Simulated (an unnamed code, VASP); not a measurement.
**One calculation of BiB2As, two programs**

```xyz
4
Lattice="3.6339 0.0000 0.0000 0.0000 3.6339 0.0000 0.0000 0.0000 5.2003" Properties=species:S:1:pos:R:3 pbc="T T T"
As    0.0000    0.0000    0.0000
B     0.0000    1.8169    4.0613
B     1.8169    0.0000    1.1389
Bi    1.8169    1.8169    2.6001
```

Alike in both runs: task single point; functional PBE; k mesh 6 × 6 × 4; no spin polarisation.

|  | VASP | unnamed code |
| --- | --- | --- |
| version | VASP 6.6.1 | unnamed code |
| potentials or method | VASP PAW PBE potentials, release 64 (As, B, Bi_d) | plane waves, PAW |
| plane-wave cutoff (eV) | 520 | 420 |
| occupations | gaussian, width 0.01 eV | fixed |
| valence electrons in the cell | 26 | 36 |

|  | VASP | unnamed code | unnamed code less VASP |
| --- | --- | --- | --- |
| gap on the k mesh at the Fermi level (eV) | 0.34 | 0.35 | +0.010 |
| pressure (GPa) | 0.1 | 0.0 | -0.12 |
| rms of the force components (eV/Å) | 0.009 | 0.001 | -0.0084 |

VASP's potentials hold 26 valence electrons a cell and the unnamed code's 36, so a difference there can come from the potentials and not from the codes.

Neither program's run includes spin-orbit coupling.

How long it took:

|  | VASP | unnamed code |
| --- | --- | --- |
| wall time | not given | 2.9 s |
| run on | 1 core | 2 threads |
| processor | Intel Xeon 6975P-C (Granite Rapids) | Arm Neoverse V1 |
| launch command | `mpirun -np 1 vasp_std > vasp.out` | `dft run input.yaml --threads 2 --pin off --max-ram 2764MiB --backend cpu --events-out ev --progress --plain --runs-dir out` |

Each time is that of a single run on a host shared with other jobs, which can slow it. A time includes anything else that the run computed. The unnamed code was a development build.
